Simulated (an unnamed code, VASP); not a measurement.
**Al3GaAs4 in VASP and in the unnamed code**

File INCAR:

```
SYSTEM = Al3GaAs4
PREC = Accurate
ENCUT = 600
EDIFF = 1E-6
ISMEAR = 0
SIGMA = 0.1
LREAL = .False.
LASPH = .True.
NELM = 100
ALGO = Normal
ISIF = 3
LWAVE = .False.
LCHARG = .False.
GGA = PE
IBRION = 2
NSW = 90
EDIFFG = -0.04
```

KPOINTS

```
Automatic mesh
0
Gamma
  4 4 2
  0 0 0
```

The input POSCAR:

```
Al3GaAs4
1.0
    3.8458615300      0.0000000000      0.0000000000
    0.0000000000      3.8458615300      0.0000000000
    0.0000000000      0.0000000000     10.8777390600
Al Ga As
3 1 4
Direct
    0.0000000000      0.0000000000      0.0000000000
    0.5000000000      0.5000000000      0.2500000000
    0.5000000000      0.5000000000      0.7500000000
    0.0000000000      0.0000000000      0.5000000000
    0.5000000000      0.0000000000      0.3750000000
    0.0000000000      0.5000000000      0.6250000000
    0.5000000000      0.0000000000      0.8750000000
    0.0000000000      0.5000000000      0.1250000000
```

Input for the unnamed code:

```yaml
crystal:
  lattice:
    - [3.84586153, 0.0, 0.0]
    - [0.0, 3.84586153, 0.0]
    - [0.0, 0.0, 10.87773906]
  atoms:
    - { symbol: Al, position: [0.0, 0.0, 0.0] }
    - { symbol: Al, position: [0.5, 0.5, 0.25] }
    - { symbol: Al, position: [0.5, 0.5, 0.75] }
    - { symbol: Ga, position: [0.0, 0.0, 0.5] }
    - { symbol: As, position: [0.5, 0.0, 0.375] }
    - { symbol: As, position: [0.0, 0.5, 0.625] }
    - { symbol: As, position: [0.5, 0.0, 0.875] }
    - { symbol: As, position: [0.0, 0.5, 0.125] }
basis:
  ecutwfc: 420
kpoints:
  mp_grid: { grid: [4, 4, 2] }
hamiltonian:
  xc: pbe
scf:
  occupations: { method: gaussian, width: 0.1 }
  lower_state_search: "off"
output:
  forces: true
  stress: true
  eigenvalues: true
relax:
  adjacent_minimum: "off"
  f_tol: 0.04
  max_steps: 70
  cell: { stress_tol: 0.4 }
```

Alike in both runs: task relaxation of cell and atoms; functional PBE; k mesh 4 × 4 × 2; occupations gaussian, width 0.1 eV; no spin polarisation.

```csv
,VASP,unnamed code
version,VASP 6.6.1,unnamed code
potentials or method,"VASP PAW PBE potentials, release 64 (Al, Ga_d, As), cutoff 600 eV","scalar-relativistic, plane waves, PAW"
valence electrons in the cell,42,82
```

```csv
,VASP,unnamed code,unnamed code less VASP
"gap on the k mesh at the Fermi level, each at its own relaxed structure (eV)",1.21,1.23,+0.018
relaxed volume (Å³/atom),23.63,23.53,-0.094
relaxed length of the cell vector where the two differ most in proportion (Å),11.364,11.341,-0.0227
```

VASP's potentials hold 42 valence electrons a cell and the unnamed code's 82, so a difference there can come from the potentials and not from the codes.

Noted on VASP's run: the volume moved by over 15 %.

How long it took:

- unnamed code: 41 s of wall time on 1 thread of an Arm Neoverse V2, started by `dft run input.yaml --threads 1 --pin off --max-ram 2560MiB --backend cpu --events-out ev --progress --plain --runs-dir out`.

Each time is that of a single run on a host shared with other jobs, which can slow it. The unnamed code's time covers its whole relaxation, of 5 steps. The unnamed code was a development build. These times show the scale of the cost.
